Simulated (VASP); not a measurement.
The system is ZrO2, a slab with vacuum.

```xyz
3
Lattice="3.1338 0.0000 0.0000 -1.5669 2.7139 0.0000 0.0000 0.0000 32.0000" Properties=species:S:1:pos:R:3 pbc="T T T"
Zr    0.0000    0.0000   16.0000
O     0.0000    1.8093   17.1660
O     0.0000    1.8093   14.8340
```

Base run:

| Item | Value |
| --- | --- |
| Program | VASP 6.6.1 |
| Functional | PBE |
| Dispersion | D3(BJ) |
| Potentials or basis | VASP PAW PBE potentials, release 64 (Zr_sv, O) |
| Cutoff | 520 eV |
| k mesh | 12 × 12 × 1 |
| Occupations | gaussian, width 0.02 eV |
| Spin | no spin polarisation |

Its results: band gap on the k mesh 1.73 eV (least direct gap 1.85 eV); largest force 0.032 eV/Å.

The run is repeated on the same cell with these changes: k mesh from 12 × 12 × 1 to 9 × 9 × 1; occupations from gaussian, width 0.02 eV to gaussian, width 0.1 eV. What comes out?

Band gap on the k mesh 1.78 eV (least direct gap 1.85 eV); largest force 0.032 eV/Å.

A k mesh can miss the band edges.

Run times: of two timed runs behind this (PBE+D3(BJ) single point; inputs of 3 atoms), the shorter took 87 s of wall time and the longer 98 s, on one MPI rank of Intel Xeon (Emerald Rapids) or Intel Xeon 8481C. Launch command: `mpirun -np 1 vasp_std > vasp.out`. The hosts were shared, so the times are rough.
